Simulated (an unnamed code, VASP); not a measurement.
# BaSr: VASP beside the unnamed code

File INCAR:

```
SYSTEM = BaSr
PREC     = Accurate       ! precision mode
ENCUT    = 520            ! plane-wave cutoff, eV
EDIFF    = 1E-7           ! SCF threshold, eV
ISMEAR   = 0              ! smearing method
SIGMA    = 0.15           ! smearing width, eV
LREAL    = .FALSE.        ! projectors in reciprocal space
LASPH    = .TRUE.         ! aspherical terms in the spheres
NELM     = 60             ! most SCF steps
ALGO     = Fast           ! electronic algorithm
ISIF     = 2              ! what is computed and relaxed
LWAVE    = .FALSE.        ! write WAVECAR
LCHARG   = .TRUE.         ! write CHGCAR
GGA      = CA             ! functional
LELF     = .TRUE.         ! ELF
LVHAR    = .TRUE.       
NBANDS   = 17             ! bands
```

File KPOINTS:

```
regular mesh
0
G
  12 12 8
  0 0 0
```

Contents of POSCAR:

```
BaSr
1.0
    2.6967475478     -3.7256505695      0.0000000000
    2.6967475478      3.7256505695      0.0000000000
    0.0000000000      0.0000000000      6.9208264000
Ba Sr
1 1
Direct
    0.0000000000      0.0000000000      0.0000000000
    0.5000000000      0.5000000000      0.5000000000
```

Input for the unnamed code:

```yaml
crystal:
  lattice:
    - [2.6967475478, -3.7256505695, 0.0]
    - [2.6967475478, 3.7256505695, 0.0]
    - [0.0, 0.0, 6.9208264]
  atoms:
    - { symbol: Ba, position: [0.0, 0.0, 0.0] }
    - { symbol: Sr, position: [0.5, 0.5, 0.5] }
basis:
  ecutwfc: 420
kpoints:
  mp_grid: { grid: [12, 12, 8] }
hamiltonian:
  xc: lda
scf:
  occupations: { method: gaussian, width: 0.15 }
output:
  forces: true
  stress: true
  eigenvalues: true
```

Change from the starting cell: strain +0.0750 x Voigt [1, 1, 0, 0, 0, 0], atoms carried along.

Alike in both runs: task single point; functional LDA; k mesh 12 × 12 × 8; occupations gaussian, width 0.15 eV; no spin polarisation.

|  | VASP | unnamed code |
| --- | --- | --- |
| version | VASP 6.6.1 | unnamed code |
| potentials or method | VASP PAW LDA potentials, release 64 (Ba_sv, Sr_sv) | scalar-relativistic, plane waves, PAW |
| plane-wave cutoff (eV) | 520 | 420 |
| valence electrons in the cell | 20 | 20 |

```tsv
	VASP	unnamed code	unnamed code less VASP
gap on the k mesh at the Fermi level (eV)	none	none	-
pressure (GPa)	-2.2	-2.2	0.00
traceless stress, the component that is largest in VASP (GPa)	-0.52	-0.52	0.000
```

LDA's correlation is that of Perdew and Zunger in VASP and of Perdew and Wang (1992) in the unnamed code. A gap of «none» marks a metal or a gap that the smearing closes.

Neither program's run includes spin-orbit coupling.
